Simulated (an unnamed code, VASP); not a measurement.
**Si5Se in VASP and in the unnamed code**

```
CELL_PARAMETERS angstrom
4.39620 0.00000 0.00000
-2.19810 3.80722 0.00000
0.00000 0.00000 6.22714
ATOMIC_POSITIONS crystal
Si 0.00000 0.00000 0.24166
Si 0.00000 0.00000 0.75834
Si 0.50000 0.00000 0.00000
Si 0.00000 0.50000 0.00000
Si 0.50000 0.50000 0.00000
Se 0.00000 0.00000 0.50000
```

Alike in both runs: task relaxation of cell and atoms; functional PBE; k mesh 6 × 6 × 4; occupations gaussian, width 0.1 eV; no spin polarisation.

|  | VASP | unnamed code |
| --- | --- | --- |
| version | VASP 6.6.1 | unnamed code |
| potentials or method | VASP PAW PBE potentials, release 64 (Si, Se), cutoff 600 eV | scalar-relativistic, plane waves, PAW |
| valence electrons in the cell | 26 | 36 |

The unnamed code gave:

* gap on the k mesh at the Fermi level, each at its own relaxed structure (eV): none
* relaxed volume (Å³/atom): 24.52
* relaxed cell length with the largest relative difference (Å): 7.346

Task: Which values does VASP return?

Result: gap on the k mesh at the Fermi level, each at its own relaxed structure (eV): none; relaxed volume (Å³/atom): 24.64; relaxed cell length with the largest relative difference (Å): 7.376.

A gap of «none» marks a metal or a gap that the smearing closes. VASP's potentials hold 26 valence electrons a cell and the unnamed code's 36, so a difference there can come from the potentials and not from the codes.

Noted on VASP's run: the volume moved by over 15 %.

How long it took:

|  | VASP | unnamed code |
| --- | --- | --- |
| wall time | not given | 36 s |
| run on | 1 core | 1 thread |
| processor | Intel Xeon Platinum 8259CL (Skylake/Cascade Lake) | Arm Neoverse V2 |
| launch command | `mpirun -np 1 vasp_std > vasp.out` | `dft run input.yaml --threads 1 --pin off --max-ram 2560MiB --backend cpu --events-out ev --progress --plain --runs-dir out` |

Each run was timed once on a host shared with other jobs, which can slow it. The unnamed code's time covers its whole relaxation, of 8 steps. The unnamed code was a development build. These times show the scale of the cost.
